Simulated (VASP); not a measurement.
# MoS3 (Pm-3m) in VASP: notebook, part 2 of 2

VASP 6.6.1.

## (3) Relaxation of cell and atoms, PBE+U

This run uses another cell than the first one, of 23.35 Å³/atom, 0.907 times its volume.

INCAR reads:

```
  PREC = Accurate
  ENCUT = 600
  EDIFF = 1E-6
  ISMEAR = 0
  SIGMA = 0.1
  LREAL = F
  LASPH = T
  NELM = 150
  ALGO = Normal
  ISIF = 3
  LWAVE = F
  LCHARG = F
  LMAXMIX = 4
  LDAU = T
  LDAUTYPE = 2
  LDAUL = 2 -1
  LDAUU = 4.38 0
  LDAUJ = 0 0
  LDAUPRINT = 1
  GGA = PE
  IBRION = 2
  NSW = 80
  EDIFFG = -0.05
```

KPOINTS reads:

```
regular mesh
0
Gamma
  4 4 4
```

POSCAR reads:

```
MoS3
1.0
    4.5369534554      0.0000000000      0.0000000000
    0.0000000000      4.5369534554      0.0000000000
    0.0000000000      0.0000000000      4.5369534554
Mo S
1 3
Direct
    0.0000000000      0.0000000000      0.0000000000
    0.0000000000      0.0000000000      0.5000000000
    0.0000000000      0.5000000000      0.0000000000
    0.5000000000      0.0000000000      0.0000000000
```

Potentials or basis: VASP PAW PBE potentials, release 64 (Mo_sv, S).

Command:

```bash
$ cat potpaw_PBE.64/Mo_sv/POTCAR potpaw_PBE.64/S/POTCAR > POTCAR
$ mpirun -np 1 vasp_std > vasp.out
```

OUTCAR:

```text
PREC = Accurate
   ENCUT = 600
   EDIFF = 1E-6
   ISMEAR = 0
   LREAL = F
   LASPH = T
   NELM = 150
   ISIF = 3
   GGA = PE
   IBRION = 2
   NSW = 80
   EDIFFG = -0.05

 ion  position               nearest neighbor table
   1  0.000  0.000  0.000-   2 2.27   3 2.27   4 2.27   2 2.27   3 2.27   4 2.27
   2  0.000  0.000  0.500-   1 2.27   1 2.27
   3  0.000  0.500  0.000-   1 2.27   1 2.27
   4  0.500  0.000  0.000-   1 2.27   1 2.27

  LATTYP: Found a simple cubic cell.
 ALAT       =     4.5369534554

  Lattice vectors:

 A1 = (   4.5369534554,   0.0000000000,   0.0000000000)
 A2 = (   0.0000000000,   4.5369534554,   0.0000000000)
 A3 = (   0.0000000000,   0.0000000000,   4.5369534554)

[... 257 lines left out ...]
  0.0000  0.3591 -0.0000 -0.0000 -0.0000
  0.0000 -0.0000  0.3806  0.0000  0.0000
  0.0000 -0.0000  0.0000  0.3591  0.0000
 -0.0000 -0.0000  0.0000  0.0000  0.3806

 occupancies and eigenvectors

  o =  0.3591  v =  1.0000  0.0000  0.0000  0.0000  0.0000  0.0000  0.0000  0.0000  0.0000  0.0000      0.0000  0.0000  0.0000  0.0000  0.0000  0.0000  0.0000  0.0000  0.0000  0.0000
  o =  0.3591  v =  0.0000  0.0000  0.0000  0.0000  0.0000  1.0000  0.0000  0.0000  0.0000  0.0000      0.0000  0.0000  0.0000  0.0000  0.0000  0.0000  0.0000  0.0000  0.0000  0.0000
  o =  0.3591  v =  0.0000  0.3331 -0.0000  0.9429 -0.0000  0.0000  0.0000  0.0000  0.0000  0.0000      0.0000  0.0000  0.0000  0.0000  0.0000  0.0000  0.0000  0.0000  0.0000  0.0000
  o =  0.3591  v =  0.0000  0.0000  0.0000  0.0000  0.0000  0.0000  0.3331 -0.0000  0.9429 -0.0000      0.0000  0.0000  0.0000  0.0000  0.0000  0.0000  0.0000  0.0000  0.0000  0.0000
  o =  0.3591  v =  0.0000  0.9429 -0.0000 -0.3331  0.0000  0.0000  0.0000  0.0000  0.0000  0.0000      0.0000  0.0000  0.0000  0.0000  0.0000  0.0000  0.0000  0.0000  0.0000  0.0000
  o =  0.3591  v =  0.0000  0.0000  0.0000  0.0000  0.0000  0.0000  0.9429 -0.0000 -0.3331  0.0000      0.0000  0.0000  0.0000  0.0000  0.0000  0.0000  0.0000  0.0000  0.0000  0.0000
  o =  0.3806  v =  0.0000  0.0000  0.0000  0.0000  0.0000  0.0000  0.0000  1.0000  0.0000 -0.0070      0.0000  0.0000  0.0000  0.0000  0.0000  0.0000  0.0000  0.0000  0.0000  0.0000
  o =  0.3806  v =  0.0000  0.0000  1.0000  0.0000 -0.0070  0.0000  0.0000  0.0000  0.0000  0.0000      0.0000  0.0000  0.0000  0.0000  0.0000  0.0000  0.0000  0.0000  0.0000  0.0000
  o =  0.3806  v =  0.0000  0.0000  0.0000  0.0000  0.0000  0.0000 -0.0000  0.0070  0.0000  1.0000      0.0000  0.0000  0.0000  0.0000  0.0000  0.0000  0.0000  0.0000  0.0000  0.0000
  o =  0.3806  v =  0.0000 -0.0000  0.0070  0.0000  1.0000  0.0000  0.0000  0.0000  0.0000  0.0000      0.0000  0.0000  0.0000  0.0000  0.0000  0.0000  0.0000  0.0000  0.0000  0.0000

--------------------------------------- Ionic step        3  -------------------------------------------

 number of electron      32.0000006 magnetization

 Free energy of the ion-electron system (eV)
  ---------------------------------------------------
  ext. energy  EPLUGINS =         0.00000000
  ---------------------------------------------------
  free energy    TOTEN  =       -18.15339124 eV

  energy without entropy =      -18.15339103  energy(sigma->0) =      -18.15339113

 E-fermi :   2.9104     XC(G=0):  -8.4901

 val. band max:        2.5706398293   @ k =   0.5000   0.2500   0.2500
 cond. band min:       3.2431362772   @ k =   0.5000   0.5000   0.0000
 fundamental gap:      0.6724964479
 Fermi energy:         2.9104207555

 k-point     1 :       0.0000    0.0000    0.0000
  band No.  band energies     occupation
      1     -59.9771      2.00000
      2     -34.0203      2.00000
      3     -34.0203      2.00000
      4     -34.0203      2.00000
      5     -10.7027      2.00000
      6      -9.3398      2.00000
[... 250 lines left out ...]
  FREE ENERGIE OF THE ION-ELECTRON SYSTEM (eV)
  ---------------------------------------------------
  free  energy   TOTEN  =       -18.1533912361 eV

  energy  without entropy=      -18.1533910314  energy(sigma->0) =      -18.15339113

 reached required accuracy - stopping structural energy minimisation
```

OSZICAR:

```text
N       E                     dE             d eps       ncg     rms          rms(c)
DAV:   1     0.262921500695E+03    0.26292E+03   -0.16845E+04   424   0.161E+03
DAV:   2    -0.583469555978E+01   -0.26876E+03   -0.26137E+03   528   0.358E+02
DAV:   3    -0.205839906143E+02   -0.14749E+02   -0.14193E+02   508   0.745E+01
[... 44 lines left out ...]
DAV:   6    -0.181535282471E+02    0.33151E-03   -0.13007E-02   436   0.746E-01    0.243E-01
DAV:   7    -0.181534238140E+02    0.10443E-03   -0.13744E-03   420   0.295E-01    0.110E-01
DAV:   8    -0.181533906422E+02    0.33172E-04   -0.13379E-04   412   0.109E-01    0.141E-02
DAV:   9    -0.181533915137E+02   -0.87148E-06   -0.14077E-05   484   0.277E-02    0.113E-02
DAV:  10    -0.181533912361E+02    0.27761E-06   -0.23261E-06   344   0.136E-02
   3 F= -.18153391E+02 E0= -.18153391E+02  d E =-.335526E+00
```

It took 55 s on 1 thread of Intel Xeon Platinum 8259CL at 2.50GHz (Skylake/Cascade Lake), shared host; peak memory 0.21 GiB.

Results:

| Property | Result |
| --- | --- |
| Free energy | -18.1534 eV |
| Relaxed volume | 26.05 Å³/atom |
| Relaxed cell | a = 4.706 Å, b = 4.706 Å, c = 4.706 Å, α = 90.00°, β = 90.00°, γ = 90.00° |
| Space group after relaxing (to 0.05 Å) | Pm-3m (No. 221) |
| Energy gained by relaxing | 83.9 meV/atom |
| Ionic steps | 3 |
| Pressure after relaxing | -0.2 GPa |
| Band gap on the k mesh | zero (band 16 reaches 3.26 eV, above the bottom of band 17 at 2.19 eV) |

Step by step:
| step | energy change (eV) | largest force (eV/Å) | pressure (GPa) | volume (Å³) |
| --- | --- | --- | --- | --- |
| 1 | 0.0000 | 0.0000 | 11.19 | 93.39 |
| 2 | 0.0142 | 0.0000 | -7.56 | 117.21 |
| 3 | -0.3355 | 0.0000 | -0.18 | 104.19 |

Final structure:
```
Mo S
1.0
     4.70552    0.00000    0.00000
     0.00000    4.70552    0.00000
     0.00000    0.00000    4.70552
Mo S
1 3
Cartesian
  0.0000 0.0000 0.0000
  0.0000 0.0000 2.3528
  0.0000 2.3528 0.0000
  2.3528 0.0000 0.0000
```

Eigenvalues of the final occupation matrices:
| site | spin | trace | eigenvalues |
| --- | --- | --- | --- |
| site 1 d | 1 | 1.84 | 0.36 0.36 0.36 0.38 0.38 |
| site 1 d | 2 | 1.84 | 0.36 0.36 0.36 0.38 0.38 |

Caveat: U without spin polarisation on a metal has little footing.
